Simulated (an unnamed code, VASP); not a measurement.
## B3As5 in VASP and in the unnamed code

```
B As
1.0
     3.19992    1.84748    3.80684
    -3.19992    1.84748    3.80684
     0.00000   -3.69495    3.80684
B As
3 5
Direct
  0.00000 0.00000 0.00000
  0.42688 0.42688 0.42688
  0.57312 0.57312 0.57312
  0.50000 0.50000 0.00000
  0.00000 0.50000 0.50000
  0.50000 0.00000 0.50000
  0.82977 0.82977 0.82977
  0.17023 0.17023 0.17023
```

Alike in both runs: functional PBE; k mesh 3 × 3 × 3; occupations gaussian, width 0.2 eV; no spin polarisation.

The unnamed code relaxed the structure, and its values are those at the end. VASP's run is a single point on that final structure, the one shown.

```csv
,VASP,unnamed code
version,VASP 6.6.1,unnamed code
potentials or method,"VASP PAW PBE potentials, release 64 (B, As_d)","scalar-relativistic, plane waves, PAW"
plane-wave cutoff (eV),560,420
valence electrons in the cell,84,84
```

VASP gave:

* gap on the k mesh at the Fermi level (eV): none
* pressure (GPa): -0.1
* rms of the force components (eV/Å): 0.013

Q: Which values does the unnamed code return?

A: gap on the k mesh at the Fermi level (eV): none; pressure (GPa): 0.0; rms of the force components (eV/Å): 0.013.

A gap of «none» marks a metal or a gap that the smearing closes.

The k mesh is coarse, so the values compare programs but aren't converged.

Run times:

|  | VASP | unnamed code |
| --- | --- | --- |
| wall time | not given | 20 s |
| run on | 1 core | 1 thread |
| processor | AMD EPYC 7R13 (Zen 3) | Intel Xeon 6975P-C (Granite Rapids) |
| launch command | `mpirun -np 1 vasp_std > vasp.out` | `dft run input.yaml --threads 1 --pin off --max-ram 2560MiB --backend cpu --events-out ev --progress --plain --runs-dir out` |

Each run was timed once on a host shared with other jobs, which can slow it. The unnamed code's time covers its whole relaxation, of 10 steps. The unnamed code was a development build. These times show the scale of the cost.
